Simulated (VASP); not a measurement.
Nd:

```xyz
4
Lattice="3.3930 0.0000 0.0000 -1.6965 2.9384 0.0000 0.0000 0.0000 10.9148" Properties=species:S:1:pos:R:3 pbc="T T T"
Nd    0.0000    0.0000    0.0000
Nd    0.0000    0.0000    5.4574
Nd    0.0000    1.9590    2.7287
Nd    1.6965    0.9795    8.1861
```

Base run:

| Item | Value |
| --- | --- |
| Program | VASP 6.6.1 |
| Functional | PBEsol |
| Potentials or basis | VASP PAW PBE potentials, release 64 (Nd) |
| Cutoff | 600 eV |
| k mesh | 14 × 14 × 4 |
| Occupations | gaussian, width 0.05 eV |
| Spin | collinear spin, ferromagnetic start |
| Starting moments | [3.93, 3.93, 3.89, 3.89] μB |

Its results: pressure 0.3 GPa; net moment 15.43 μB per cell; site moments Nd +3.27, +3.25 (each value once) μB.

The run is repeated on the same cell with these changes: spin from collinear spin, ferromagnetic start to collinear spin, ferrimagnetic start; moments at the start from [3.93, 3.93, 3.89, 3.89] to [3.0, 3.0, 3.0, -3.0]. What comes out?

Pressure 0.3 GPa; net moment 7.74 μB per cell; site moments Nd +3.22, +3.28, -3.19 (each value once) μB.

Caveats: the magnetic or orbital state may not be the lowest; the PAW data sets were made with another functional, which shifts forces and pressure a little.

Run times: of two timed runs behind this (PBEsol single point; inputs of 4 atoms), the shorter took 13 min of wall time and the longer 28 min, on 4 MPI ranks of Intel Xeon Platinum 8375C (Ice Lake) or Intel Xeon Platinum 8488C (Sapphire Rapids). Launch command: `mpirun -np 4 vasp_std > vasp.out`. The hosts were shared with other jobs, which can slow a run.
